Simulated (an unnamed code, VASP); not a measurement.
# Si2B2W in VASP and in the unnamed code

```
CELL_PARAMETERS angstrom
3.09122 0.00000 0.00000
0.00000 3.09122 0.00000
0.00000 0.00000 6.02089
ATOMIC_POSITIONS crystal
Si 0.50000 0.50000 0.40083
Si 0.00000 0.00000 0.14509
B 0.50000 0.00000 0.89194
B 0.00000 0.50000 0.89194
W 0.00000 0.00000 0.60763
```

Alike in both runs: functional PBE; k mesh 6 × 6 × 4; occupations gaussian, width 0.1 eV; no spin polarisation.

The unnamed code relaxed the structure, and its values are those at the end. VASP's run is a single point on that final structure, the one shown.

|  | VASP | unnamed code |
| --- | --- | --- |
| version | VASP 6.6.1 | unnamed code |
| potentials or method | VASP PAW PBE potentials, release 64 (Si, B, W_sv) | scalar-relativistic, plane waves, PAW |
| plane-wave cutoff (eV) | 520 | 420 |
| valence electrons in the cell | 28 | 28 |

```csv
,VASP,unnamed code,unnamed code less VASP
gap on the k mesh at the Fermi level (eV),none,none,-
pressure (GPa),0.1,0.0,-0.11
rms of the force components (eV/Å),0.006,0.003,-0.0039
```

A gap of «none» marks a metal or a gap that the smearing closes. With one functional, cell and mesh, what is left measures potentials, basis and numerics.

Neither program's run includes spin-orbit coupling.

Run times:

- unnamed code: 128 s of wall time on 1 thread of an Arm Neoverse N1, started by `dft run input.yaml --threads 1 --pin off --max-ram 2560MiB --backend cpu --events-out ev --progress --plain --runs-dir out`.

Each run was timed once on a shared host, so it is rough. The unnamed code's time covers its whole relaxation, of 19 steps. The unnamed code was a development build.
